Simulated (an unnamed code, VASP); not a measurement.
## Mn2Sb2O3 in VASP and in the unnamed code

```
O Mn Sb
1.0
     2.69215    1.55431    4.28489
    -2.69215    1.55431    4.28489
     0.00000   -3.10862    4.28489
O Mn Sb
3 2 2
Cartesian
  0.0000 -1.5543 2.1424
  1.3461 0.7772 2.1424
  -1.3461 0.7772 2.1424
  0.0000 0.0000 3.0868
  0.0000 0.0000 9.7679
  0.0000 0.0000 0.0000
  0.0000 0.0000 6.4273
```

Alike in both runs: task single point; functional r2SCAN; k mesh 5 × 5 × 5; collinear spin.

```csv
,VASP,unnamed code
version,VASP 6.6.1,unnamed code
potentials or method,"VASP PAW PBE potentials, release 64 (O, Mn_pv, Sb)",PAW plane waves
plane-wave cutoff (eV),520,500
occupations,"fermi-dirac, width 0.1 eV",fermi-dirac
valence electrons in the cell,54,78
```

|  | VASP | unnamed code | unnamed code less VASP |
| --- | --- | --- | --- |
| pressure (GPa) | 12.1 | 12.1 | -0.09 |
| traceless stress, the component that is largest in VASP (GPa) | -2.91 | -2.71 | +0.196 |
| rms of the force components (eV/Å) | 1.329 | 1.293 | -0.0369 |
| net moment per atom (μB) | 0.00 | 0.00 | 0.000 |
| size of the moment on the site where the two differ most (μB) | 3.88 | 3.29 | -0.596 |

VASP's potentials were made for PBE, not for r2SCAN. Site moments also hang on the region over which each program counts them. Atom by atom the forces differ by 0.037 eV/Å (rms over components). VASP's potentials hold 54 valence electrons a cell and the unnamed code's 78, so a difference there can come from the potentials and not from the codes. The unnamed code's warnings: stability check not made, structure snapped to symmetry.

Spin-orbit coupling is off throughout.

Time and hardware:

- unnamed code: 176 s of wall time on 1 thread of an Arm Neoverse V2, started by `dft run input.yaml --threads 1 --pin off --max-ram 2560MiB --backend cpu --events-out ev --progress --plain --runs-dir out`.

Each time is that of a single run on a host shared with other jobs, which can slow it. A run may also have computed things that aren't shown. The unnamed code was a development build. These times show the scale of the cost.
